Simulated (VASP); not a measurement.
# SnSe (I4/mmm) in VASP: further runs

SnSe is run at these levels: LDA; tasks: single point.

Program: VASP 6.6.1. These are calculated values, not measurements. Logs are shortened: lines on timing, memory, paths and dates and some standing lists are left out, and cuts for length are marked.

### Step 1. The cell of the first run

The structure is tetragonal, space group I4/mmm (No. 139). The conventional cell has a = 4.257 Å, b = 4.257 Å, c = 6.140 Å, α = 90.00°, β = 90.00°, γ = 90.00°. Sn (site symmetry 4/mmm) has 6 Se at 3.01 to 3.07 Å within 4.0 Å. Within 4.0 Å of Se (site symmetry 4/mmm) lie 6 Sn at 3.01 to 3.07 Å.

### Step 2. Single point, LDA

File INCAR:

```
PREC     = Accurate       # precision mode
ENCUT    = 500            # plane-wave cutoff, eV
EDIFF    = 1E-6           # SCF threshold, eV
ISMEAR   = 0              # smearing method
SIGMA    = 0.02           # smearing width, eV
LREAL    = F              # projectors in reciprocal space
LASPH    = T              # aspherical terms in the spheres
NELM     = 120            # most SCF steps
ALGO     = Normal         # electronic algorithm
ISIF     = 2              # what is computed and relaxed
LWAVE    = F              # write WAVECAR
LCHARG   = T              # write CHGCAR
GGA      = CA             # functional
LELF     = T              # ELF
LVHAR    = T            
NBANDS   = 17             # bands
GGA_COMPAT= F
```

File KPOINTS:

```
Automatic mesh
0
Gamma
  6 6 6
```

File POSCAR:

```
SnSe
1.0
    0.0000000000      3.0100000000      3.0702000000
    3.0100000000      0.0000000000      3.0702000000
    3.0100000000      3.0100000000      0.0000000000
Sn Se
1 1
Direct
    0.0000000000      0.0000000000      0.0000000000
    0.5000000000      0.5000000000      0.5000000000
```

Potentials or basis: VASP PAW LDA potentials, release 64 (Sn_d, Se).

Started as:

```sh
$ cat potpaw_LDA.64/Sn_d/POTCAR potpaw_LDA.64/Se/POTCAR > POTCAR
$ mpirun -np 1 vasp_std > vasp.out
```

OUTCAR:

```text
PREC = Accurate
   ENCUT = 500
   EDIFF = 1E-6
   ISMEAR = 0
   LREAL = F
   LASPH = T
   NELM = 120
   ISIF = 2
   GGA = CA

 ion  position               nearest neighbor table
   1  0.000  0.000  0.000-   2 3.01   2 3.01   2 3.01   2 3.01   2 3.07   2 3.07
   2  0.500  0.500  0.500-   1 3.01   1 3.01   1 3.01   1 3.01   1 3.07   1 3.07

  LATTYP: Found a body centered tetragonal cell.
 ALAT       =     4.2567828227
 C/A-ratio  =     1.4424978336

  Lattice vectors:

 A1 = (  -3.0100000000,   0.0000000000,   3.0702000000)
 A2 = (   3.0100000000,   0.0000000000,   3.0702000000)
 A3 = (   0.0000000000,   3.0100000000,  -3.0702000000)

Analysis of symmetry for initial positions (statically):
=====================================================================
 Subroutine PRICEL returns:
 Original cell was already a primitive cell.

 Routine SETGRP: Setting up the symmetry group for a
 body centered tetragonal supercell.

 Subroutine GETGRP returns: Found 16 space group operations
 (whereof 16 operations were pure point group operations)
 out of a pool of 16 trial point group operations.

The static configuration has the point symmetry D_4h.

Analysis of symmetry for dynamics (positions and initial velocities):
=====================================================================
 Subroutine PRICEL returns:
 Original cell was already a primitive cell.

 Routine SETGRP: Setting up the symmetry group for a
 body centered tetragonal supercell.

 Subroutine GETGRP returns: Found 16 space group operations
 (whereof 16 operations were pure point group operations)
 out of a pool of 16 trial point group operations.

The dynamic configuration has the point symmetry D_4h.

 Subroutine INISYM returns: Found 16 space group operations
 (whereof 16 operations are pure point group operations),
 and found     1 'primitive' translations

----------------------------------------------------------------------------------------

                                     Primitive cell

  volume of cell :      55.6326

  direct lattice vectors                    reciprocal lattice vectors
     0.000000000  3.010000000  3.070200000    -0.166112957  0.166112957  0.162855840
     3.010000000  0.000000000  3.070200000     0.166112957 -0.166112957  0.162855840
     3.010000000  3.010000000  0.000000000     0.166112957  0.166112957 -0.162855840

  length of vectors
[... 81 lines left out ...]
   NELM   =    120;   NELMIN=  2; NELMDL= -5     # of ELM steps
   EDIFF  = 0.1E-05   stopping-criterion for ELM
   LREAL  =      F    real-space projection
   EDIFFG = 0.1E-04   stopping-criterion for IOM
   NSW    =      0    number of steps for IOM
   IBRION =     -1    ionic relax: 0-MD 1-quasi-New 2-CG
   NFREE  =      0    steps in history (QN), initial steepest desc. (CG)
   ISIF   =      2    stress and relaxation
   ISYM   =      2    0-nonsym 1-usesym 2-fastsym
   POTIM  = 0.5000    time-step for ionic-motion
   TEBEG  =    0.0;   TEEND  =   0.0 temperature during run
   PSTRESS=    0.0 pullay stress
   NELECT =      20.0000    total number of electrons
   NUPDOWN=      -1.0000    fix difference up-down
   EMIN   =  10.00;   EMAX   =-10.00  energy-range for DOS
   EFERMI =   0.00;   METHOD = LEGACY
   ISMEAR =     0;   SIGMA  =   0.02  broadening in eV -4-tet -1-fermi 0-gaus
   EFERMI_NEDOS =   21; number of points for ismear=-14 and -15
   IALGO  =     38    algorithm
   IMIX   =      4    mixing-type and parameters
     AMIX     =   0.40;   BMIX     =  1.00
     AMIX_MAG =   1.60;   BMIX_MAG =  1.00
  volume/ion in A,a.u.               =      27.82       187.71
  Fermi-wavevector in a.u.,A,eV,Ry     =   1.164059  2.199752 18.436344  1.355033
  Thomas-Fermi vector in A             =   2.300601
   LORBIT       =      0    0 simple, 1 ext, 2 COOP (PROOUT), +10 PAW based schemes
   GGA     = CA    functional components
   LHFCALC =     F    Hartree Fock is set to
   AEXX    =    0.0000 exact exchange contribution
   IVDW    =     0    specifies the selected vdW correction
   LEPSILON=     F    determine dielectric tensor
   LRPA    =     F    only Hartree local field effects (RPA)
 non-spin polarized calculation
 Gauss-broadening in eV      SIGMA  =   0.02
  energy-cutoff  :      500.00
  volume of cell :       55.63
 maximum number of plane-waves:      1420
   NGX = 15   NGY = 15   NGZ = 15

 number of electron      19.9999998 magnetization

 Free energy of the ion-electron system (eV)
  ---------------------------------------------------
  ext. energy  EPLUGINS =         0.00000000
  ---------------------------------------------------
  free energy    TOTEN  =        -9.46166590 eV

  energy without entropy =       -9.46166590  energy(sigma->0) =       -9.46166590

 E-fermi :   5.2850     XC(G=0):  -9.7983

 val. band max:        5.1121082458   @ k =   0.5000  -0.0000   0.0000
 cond. band min:       5.6619590568   @ k =   0.5000  -0.0000   0.0000
 fundamental gap:      0.5498508110
 Fermi energy:         5.2849754821

 k-point     1 :       0.0000    0.0000    0.0000
  band No.  band energies     occupation
      1     -16.3080      2.00000
      2     -16.3038      2.00000
      3     -16.3038      2.00000
      4     -16.2996      2.00000
      5     -16.2985      2.00000
      6      -8.5516      2.00000
[... 457 lines left out ...]
      4     -16.2906      2.00000
      5     -16.2826      2.00000
      6      -7.4562      2.00000
[... 9 lines left out ...]
     16      16.2510      0.00000
     17      16.5640      0.00000

 [... further k-points ...]

------------------------ aborting loop because EDIFF is reached ----------------------------------------

  FORCE on cell =-STRESS in cart. coord.  units (eV):
  Direction    XX          YY          ZZ          XY          YZ          ZX
  --------------------------------------------------------------------------------------
  -------------------------------------------------------------------------------------
  Total       -1.3069595     -1.3069595     -1.9533760      0.0000000      0.0000000     -0.0000000
  in kB      -37.6394323    -37.6394323    -56.2557308      0.0000000      0.0000000     -0.0000000
  external PRESSURE =     -43.8448651 kB  Pullay stress =       0.0000000 kB

 VOLUME and BASIS-vectors are now :
 -----------------------------------------------------------------------------
  energy-cutoff  :      500.00
  volume of cell :       55.63
      direct lattice vectors                 reciprocal lattice vectors
     0.000000000  3.010000000  3.070200000    -0.166112957  0.166112957  0.162855840
     3.010000000  0.000000000  3.070200000     0.166112957 -0.166112957  0.162855840
     3.010000000  3.010000000  0.000000000     0.166112957  0.166112957 -0.162855840

 POSITION                                       TOTAL-FORCE (eV/Angst)
 -----------------------------------------------------------------------------------
      0.00000      0.00000      0.00000        -0.000000      0.000000      0.000000
      3.01000      3.01000      3.07020         0.000000     -0.000000      0.000000
 -----------------------------------------------------------------------------------
    total drift:                                0.000000     -0.000000     -0.000000

  FREE ENERGIE OF THE ION-ELECTRON SYSTEM (eV)
  ---------------------------------------------------
  free  energy   TOTEN  =        -9.4616658994 eV

  energy  without entropy=       -9.4616658994  energy(sigma->0) =       -9.46166590
```

OSZICAR:

```text
N       E                     dE             d eps       ncg     rms          rms(c)
DAV:   1     0.130150781052E+03    0.13015E+03   -0.95112E+03  1037   0.138E+03
DAV:   2     0.318810806534E+01   -0.12696E+03   -0.12262E+03  1084   0.336E+02
DAV:   3    -0.933365254174E+01   -0.12522E+02   -0.12442E+02  1285   0.935E+01
DAV:   4    -0.964885082139E+01   -0.31520E+00   -0.31496E+00  1279   0.159E+01
DAV:   5    -0.965777245504E+01   -0.89216E-02   -0.89210E-02  1457   0.255E+00    0.310E+00
DAV:   6    -0.946911913266E+01    0.18865E+00   -0.48809E-01  1492   0.403E+00    0.186E+00
DAV:   7    -0.946335926964E+01    0.57599E-02   -0.64316E-02  1227   0.114E+00    0.906E-01
DAV:   8    -0.946185326460E+01    0.15060E-02   -0.66895E-03  1209   0.658E-01    0.842E-02
DAV:   9    -0.946165906341E+01    0.19420E-03   -0.12873E-03  1430   0.243E-01    0.409E-02
DAV:  10    -0.946166532892E+01   -0.62655E-05   -0.95058E-05  1246   0.590E-02    0.775E-03
DAV:  11    -0.946166589936E+01   -0.57045E-06   -0.47366E-06  1360   0.146E-02
   1 F= -.94616659E+01 E0= -.94616659E+01  d E =-.749753E-36
```

Run time: 16 s. Hardware: 1 thread of Intel Xeon (Emerald Rapids), shared host; peak memory 0.16 GiB.

Results:

* Free energy: -9.4617 eV
* Pressure: -4.4 GPa
* Band gap on the k mesh: 0.55 eV

Stress tensor (GPa, compression positive):
```
-3.76  0.00  0.00
 0.00 -3.76  0.00
 0.00  0.00 -5.63
```

Caveat: the cell stands under tension; semilocal functionals underestimate gaps, and a narrow one can read as zero; spin-orbit coupling is left out, which moves the levels of the heavy elements.

### Step 3. Single point, LDA

This run uses another cell than the first one, of 26.91 Å³/atom.

File INCAR:

```
SYSTEM = SnSe
PREC = Accurate ; ENCUT = 500
EDIFF = 1E-6 ; ISMEAR = 0
SIGMA = 0.02 ; LREAL = .FALSE.
LASPH = .TRUE. ; NELM = 120
ALGO = Normal ; ISIF = 2
LWAVE = .FALSE. ; LCHARG = .FALSE.
GGA = CA ; NBANDS = 17
GGA_COMPAT = .FALSE.
```

File KPOINTS:

```
Automatic mesh
0
G
  6 6 6
  0 0 0
```

File POSCAR:

```
SnSe
1.0
    0.0000000000      3.0100000000      2.9698666667
    3.0100000000      0.0000000000      2.9698666667
    3.0100000000      3.0100000000      0.0000000000
Sn Se
1 1
Direct
    0.0000000000      0.0000000000      0.0000000000
    0.5000000000      0.5000000000      0.5000000000
```

Potentials or basis: VASP PAW LDA potentials, release 64 (Sn_d, Se).

Started as:

```sh
$ cat potpaw_LDA.64/Sn_d/POTCAR potpaw_LDA.64/Se/POTCAR > POTCAR
$ mpirun -np 1 vasp_std > vasp.out
```

Wall time 14 s (1 thread of Intel Xeon 8481C, shared host); peak memory 0.17 GiB.

The run converged. Its results:

```
Free energy            : -9.5056 eV
Pressure               : -2.9 GPa
Band gap on the k mesh : 0.69 eV
```

Stress tensor (GPa, compression positive):
```
-3.47  0.00  0.00
 0.00 -3.47  0.00
 0.00  0.00 -1.88
```

Levels at points of the mesh, in eV from the valence-band top:
```tsv
k point	band 8	band 9	band 10	band 11	band 12	band 13
(0.00, 0.00, 0.00)	-2.20	-2.06	-2.06	4.27	4.27	4.59
(0.50, 0.00, 0.00)	-1.86	-1.83	0.00	0.68	1.25	1.33
(0.50, 0.50, 0.00)	-5.48	-3.61	-3.61	3.02	5.39	5.39
(0.50, 0.00, 0.50)	-5.45	-3.65	-3.50	3.07	5.29	5.62
```

Caveat: semilocal functionals underestimate gaps, and a narrow one can read as zero; spin-orbit coupling is left out, which moves the levels of the heavy elements. A k mesh can miss the band edges.
